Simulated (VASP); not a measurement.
# KTl2MoF6 (Fm-3m) in VASP: single point with LDA

Aim: the single point of KTl2MoF6 with LDA.

Program: VASP 6.6.1. These are calculated values, not measurements. Logs are shortened: lines on timing, memory, paths and dates and some standing lists are left out, and cuts for length are marked.

## Step 1: The cell of the first run

Symmetry: Fm-3m, No. 225, cubic system. Conventional cell: a = 8.977 Å, b = 8.977 Å, c = 8.977 Å, α = 90.00°, β = 90.00°, γ = 90.00°. K (site symmetry m-3m) has 6 F at 2.45 Å within 3.2 Å. Within 4.2 Å of Tl (site symmetry -43m) lie 12 F at 3.18 Å and 4 K at 3.89 Å and 4 Mo at 3.89 Å. Within 2.7 Å of Mo (site symmetry m-3m) lie 6 F at 2.04 Å. Within 2.7 Å of F (site symmetry 4mm) lie 1 Mo at 2.04 Å and 1 K at 2.45 Å.

## Step 2: Single point, LDA

File INCAR:

```
  PREC = Accurate
  ENCUT = 520
  EDIFF = 1E-6
  ISMEAR = 0
  SIGMA = 0.05
  LREAL = False
  LASPH = True
  NELM = 100
  ALGO = Normal
  ISIF = 2
  LWAVE = False
  LCHARG = False
  NBANDS = 56
```

File KPOINTS:

```
Automatic mesh
0
Gamma
  6 6 6
```

File POSCAR:

```
KTl2MoF6
1.0
    0.0000000000      4.4885000000      4.4885000000
    4.4885000000      0.0000000000      4.4885000000
    4.4885000000      4.4885000000      0.0000000000
K Tl Mo F
1 2 1 6
Direct
    0.5000000000      0.5000000000      0.5000000000
    0.2500000000      0.2500000000      0.2500000000
    0.7500000000      0.7500000000      0.7500000000
    0.0000000000      0.0000000000      0.0000000000
    0.7730000000      0.2270000000      0.2270000000
    0.2270000000      0.7730000000      0.2270000000
    0.2270000000      0.7730000000      0.7730000000
    0.7730000000      0.2270000000      0.7730000000
    0.2270000000      0.2270000000      0.7730000000
    0.7730000000      0.7730000000      0.2270000000
```

Potentials or basis: VASP PAW LDA potentials, release 64 (K_sv, Tl_d, Mo_sv, F).

On the command line:

```sh
> cat potpaw_LDA.64/K_sv/POTCAR potpaw_LDA.64/Tl_d/POTCAR potpaw_LDA.64/Mo_sv/POTCAR potpaw_LDA.64/F/POTCAR > POTCAR
> mpirun -np 1 vasp_std > vasp.out
```

OUTCAR:

```text
PREC = Accurate
   ENCUT = 520
   EDIFF = 1E-6
   ISMEAR = 0
   LREAL = False
   LASPH = True
   NELM = 100
   ISIF = 2

 ion  position               nearest neighbor table
   1  0.500  0.500  0.500-   5 2.45   6 2.45   7 2.45   8 2.45   9 2.45  10 2.45   2 3.89   2 3.89
                             2 3.89   3 3.89   2 3.89   3 3.89   3 3.89   3 3.89
   2  0.250  0.250  0.250-   1 3.89   1 3.89   1 3.89   1 3.89
   3  0.750  0.750  0.750-   1 3.89   1 3.89   1 3.89   1 3.89
   4  0.000  0.000  0.000-   5 2.04   6 2.04   7 2.04   8 2.04   9 2.04  10 2.04
   5  0.773  0.227  0.227-   4 2.04   1 2.45
   6  0.227  0.773  0.227-   4 2.04   1 2.45
   7  0.227  0.773  0.773-   4 2.04   1 2.45
   8  0.773  0.227  0.773-   4 2.04   1 2.45
   9  0.227  0.227  0.773-   4 2.04   1 2.45
  10  0.773  0.773  0.227-   4 2.04   1 2.45

  LATTYP: Found a face centered cubic cell.
 ALAT       =     8.9770000000

  Lattice vectors:

 A1 = (   0.0000000000,   4.4885000000,   4.4885000000)
 A2 = (   4.4885000000,   0.0000000000,   4.4885000000)
 A3 = (   4.4885000000,   4.4885000000,   0.0000000000)

Analysis of symmetry for initial positions (statically):
=====================================================================
 Subroutine PRICEL returns:
 Original cell was already a primitive cell.

 Routine SETGRP: Setting up the symmetry group for a
 face centered cubic supercell.

 Subroutine GETGRP returns: Found 48 space group operations
 (whereof 48 operations were pure point group operations)
 out of a pool of 48 trial point group operations.

The static configuration has the point symmetry O_h .

Analysis of symmetry for dynamics (positions and initial velocities):
=====================================================================
 Subroutine PRICEL returns:
 Original cell was already a primitive cell.

 Routine SETGRP: Setting up the symmetry group for a
 face centered cubic supercell.

 Subroutine GETGRP returns: Found 48 space group operations
 (whereof 48 operations were pure point group operations)
 out of a pool of 48 trial point group operations.

The dynamic configuration has the point symmetry O_h .

 Subroutine INISYM returns: Found 48 space group operations
 (whereof 48 operations are pure point group operations),
 and found     1 'primitive' translations

----------------------------------------------------------------------------------------

                                     Primitive cell

  volume of cell :     180.8563

  direct lattice vectors                    reciprocal lattice vectors
     0.000000000  4.488500000  4.488500000    -0.111395789  0.111395789  0.111395789
     4.488500000  0.000000000  4.488500000     0.111395789 -0.111395789  0.111395789
     4.488500000  4.488500000  0.000000000     0.111395789  0.111395789 -0.111395789

  length of vectors
     6.347697575  6.347697575  6.347697575     0.192943167  0.192943167  0.192943167

  position of ions in fractional coordinates (direct lattice)
     0.500000000  0.500000000  0.500000000
     0.250000000  0.250000000  0.250000000
     0.750000000  0.750000000  0.750000000
     0.000000000  0.000000000  0.000000000
     0.773000000  0.227000000  0.227000000
     0.227000000  0.773000000  0.227000000
     0.227000000  0.773000000  0.773000000
     0.773000000  0.227000000  0.773000000
     0.227000000  0.227000000  0.773000000
     0.773000000  0.773000000  0.227000000

  ion indices of the primitive-cell ions
   primitive index   ion index
                 1           1
                 2           2
                 3           3
                 4           4
                 5           5
                 6           6
                 7           7
                 8           8
                 9           9
                10          10

----------------------------------------------------------------------------------------

 KPOINTS: Automatic mesh

Automatic generation of k-mesh.
 Grid dimensions read from file:
 generate k-points for:    6    6    6

 Generating k-lattice:

  Cartesian coordinates                     Fractional coordinates (reciprocal lattice)
    -0.018565965  0.018565965  0.018565965     0.166666667  0.000000000  0.000000000
     0.018565965 -0.018565965  0.018565965     0.000000000  0.166666667  0.000000000
     0.018565965  0.018565965 -0.018565965     0.000000000  0.000000000  0.166666667

  Length of vectors
     0.032157194  0.032157194  0.032157194

  Shift w.r.t. Gamma in fractional coordinates (k-lattice)
     0.000000000  0.000000000  0.000000000

 Subroutine IBZKPT returns following result:
 ===========================================

 Found     16 irreducible k-points:

 Following reciprocal coordinates:
            Coordinates               Weight
  0.000000  0.000000  0.000000      1.000000
  0.166667  0.000000  0.000000      8.000000
  0.333333  0.000000  0.000000      8.000000
  0.500000  0.000000  0.000000      4.000000
  0.166667  0.166667  0.000000      6.000000
  0.333333  0.166667  0.000000     24.000000
[... 8 lines left out ...]
 -0.333333  0.333333  0.166667     24.000000
 -0.333333  0.500000  0.166667     12.000000
   k-points           NKPTS =     16   k-points in BZ     NKDIM =     16   number of bands    NBANDS=     56
   number of dos      NEDOS =    301   number of ions     NIONS =     10
   total plane-waves  NPLWV = 110592
   dimension x,y,z NGX =    48 NGY =   48 NGZ =   48
   dimension x,y,z NGXF=    96 NGYF=   96 NGZF=   96
   ions per type =               1   2   1   6
   NGX,Y,Z   is equivalent  to a cutoff of  12.57, 12.57, 12.57 a.u.
   NGXF,Y,Z  is equivalent  to a cutoff of  25.14, 25.14, 25.14 a.u.
 SYSTEM =  unknown system
   PREC   = accura    normal or accurate (medium, high low for compatibility)
   ISTART =      0    job   : 0-new  1-cont  2-samecut
   ICHARG =      2    charge: 1-file 2-atom 10-const
   ISPIN  =      1    spin polarized calculation?
   LNONCOLLINEAR =      F non collinear calculations
   LSORBIT =      F    spin-orbit coupling
   LASPH  =      T    aspherical Exc in radial PAW
   ENCUT  =  520.0 eV  38.22 Ry    6.18 a.u.  11.80 11.80 11.80*2*pi/ulx,y,z
   NELM   =    100;   NELMIN=  2; NELMDL= -5     # of ELM steps
   EDIFF  = 0.1E-05   stopping-criterion for ELM
   LREAL  =      F    real-space projection
   EDIFFG = 0.1E-04   stopping-criterion for IOM
   NSW    =      0    number of steps for IOM
   IBRION =     -1    ionic relax: 0-MD 1-quasi-New 2-CG
   NFREE  =      0    steps in history (QN), initial steepest desc. (CG)
   ISIF   =      2    stress and relaxation
   ISYM   =      2    0-nonsym 1-usesym 2-fastsym
   POTIM  = 0.5000    time-step for ionic-motion
   TEBEG  =    0.0;   TEEND  =   0.0 temperature during run
   PSTRESS=    0.0 pullay stress
   NELECT =      91.0000    total number of electrons
   NUPDOWN=      -1.0000    fix difference up-down
   EMIN   =  10.00;   EMAX   =-10.00  energy-range for DOS
   EFERMI =   0.00;   METHOD = LEGACY
   ISMEAR =     0;   SIGMA  =   0.05  broadening in eV -4-tet -1-fermi 0-gaus
   EFERMI_NEDOS =   21; number of points for ismear=-14 and -15
   IALGO  =     38    algorithm
   IMIX   =      4    mixing-type and parameters
     AMIX     =   0.40;   BMIX     =  1.00
     AMIX_MAG =   1.60;   BMIX_MAG =  1.00
  volume/ion in A,a.u.               =      18.09       122.05
  Fermi-wavevector in a.u.,A,eV,Ry     =   1.302099  2.460611 23.068165  1.695462
  Thomas-Fermi vector in A             =   2.433189
   LORBIT       =      0    0 simple, 1 ext, 2 COOP (PROOUT), +10 PAW based schemes
   GGA     = CA    functional components
   LHFCALC =     F    Hartree Fock is set to
   AEXX    =    0.0000 exact exchange contribution
   IVDW    =     0    specifies the selected vdW correction
   LEPSILON=     F    determine dielectric tensor
   LRPA    =     F    only Hartree local field effects (RPA)
 non-spin polarized calculation
 Gauss-broadening in eV      SIGMA  =   0.05
  energy-cutoff  :      520.00
  volume of cell :      180.86
 maximum number of plane-waves:      4909
   NGX = 23   NGY = 23   NGZ = 23

 number of electron      91.0000032 magnetization

 Free energy of the ion-electron system (eV)
  ---------------------------------------------------
  ext. energy  EPLUGINS =         0.00000000
  ---------------------------------------------------
  free energy    TOTEN  =       -53.00184650 eV

  energy without entropy =      -52.95139361  energy(sigma->0) =      -52.97662006

 E-fermi :   4.0815     XC(G=0):  -9.8632

 val. band max:        4.0808998070   @ k =   0.3333   0.1667   0.0000
 cond. band min:       4.0868031078   @ k =   0.3333   0.0000   0.0000
 fundamental gap:      0.0059033008
 Fermi energy:         4.0814926038

 k-point     1 :       0.0000    0.0000    0.0000
  band No.  band energies     occupation
      1     -57.9309      2.00000
      2     -32.3197      2.00000
      3     -32.3197      2.00000
      4     -32.3197      2.00000
      5     -25.5170      2.00000
      6     -20.5250      2.00000
[... 48 lines left out ...]
     55       7.2049      0.00000
     56       9.8510      0.00000

 k-point     2 :       0.1667    0.0000    0.0000
  band No.  band energies     occupation
      1     -57.9309      2.00000
      2     -32.3197      2.00000
      3     -32.3197      2.00000
      4     -32.3197      2.00000
      5     -25.5165      2.00000
      6     -20.5348      2.00000
[... 48 lines left out ...]
     55       7.1753      0.00000
     56      10.3498      0.00000
[... 765 lines left out ...]
     55       7.0949      0.00000
     56      10.7440      0.00000

 k-point    16 :      -0.3333    0.5000    0.1667
  band No.  band energies     occupation
      1     -57.9309      2.00000
      2     -32.3198      2.00000
      3     -32.3197      2.00000
      4     -32.3197      2.00000
      5     -25.5159      2.00000
      6     -20.5372      2.00000
[... 48 lines left out ...]
     55       7.0595      0.00000
     56      10.7282      0.00000

------------------------ aborting loop because EDIFF is reached ----------------------------------------

  FORCE on cell =-STRESS in cart. coord.  units (eV):
  Direction    XX          YY          ZZ          XY          YZ          ZX
  --------------------------------------------------------------------------------------
  -------------------------------------------------------------------------------------
  Total       -4.6805652     -4.6805652     -4.6805652     -0.0000000     -0.0000000      0.0000000
  in kB      -41.4643821    -41.4643821    -41.4643821     -0.0000000     -0.0000000      0.0000000
  external PRESSURE =     -41.4643821 kB  Pullay stress =       0.0000000 kB

 VOLUME and BASIS-vectors are now :
 -----------------------------------------------------------------------------
  energy-cutoff  :      520.00
  volume of cell :      180.86
      direct lattice vectors                 reciprocal lattice vectors
     0.000000000  4.488500000  4.488500000    -0.111395789  0.111395789  0.111395789
     4.488500000  0.000000000  4.488500000     0.111395789 -0.111395789  0.111395789
     4.488500000  4.488500000  0.000000000     0.111395789  0.111395789 -0.111395789

 POSITION                                       TOTAL-FORCE (eV/Angst)
 -----------------------------------------------------------------------------------
      4.48850      4.48850      4.48850        -0.000000      0.000000      0.000000
      2.24425      2.24425      2.24425         0.000000      0.000000      0.000000
      6.73275      6.73275      6.73275        -0.000000     -0.000000      0.000000
      0.00000      0.00000      0.00000        -0.000000      0.000000      0.000000
      2.03778      4.48850      4.48850        -0.641327      0.000000      0.000000
      4.48850      2.03778      4.48850        -0.000000     -0.641327      0.000000
      6.93922      4.48850      4.48850         0.641327      0.000000      0.000000
      4.48850      6.93922      4.48850        -0.000000      0.641327      0.000000
      4.48850      4.48850      2.03778        -0.000000      0.000000     -0.641327
      4.48850      4.48850      6.93922        -0.000000      0.000000      0.641327
 -----------------------------------------------------------------------------------
    total drift:                               -0.000000      0.000000      0.000000

  FREE ENERGIE OF THE ION-ELECTRON SYSTEM (eV)
  ---------------------------------------------------
  free  energy   TOTEN  =       -53.0018465046 eV

  energy  without entropy=      -52.9513936076  energy(sigma->0) =      -52.97662006
```

Run time: 4.3 min. Hardware: 1 thread of Intel Xeon Platinum 8259CL at 2.50GHz (Skylake/Cascade Lake), shared host; peak memory 0.35 GiB.

Results:

```
Free energy            : -53.0018 eV
Pressure               : -4.1 GPa
Largest force          : 0.641 eV/Å
Band gap on the k mesh : zero (an odd number of electrons rules out a gap without spin polarisation)
```

Forces in eV/Å, atoms in the order of the input:
```
K    0.000  0.000  0.000
Tl   0.000  0.000  0.000
Tl   0.000  0.000  0.000
Mo   0.000  0.000  0.000
F   -0.641  0.000  0.000
F    0.000 -0.641  0.000
F    0.641  0.000  0.000
F    0.000  0.641  0.000
F    0.000  0.000 -0.641
F    0.000  0.000  0.641
```

Caveat: the cell stands under tension; spin-orbit coupling is left out, which moves the levels of the heavy elements; an odd number of electrons without spin polarisation forces a metal; a magnetic or distorted state may lie lower.
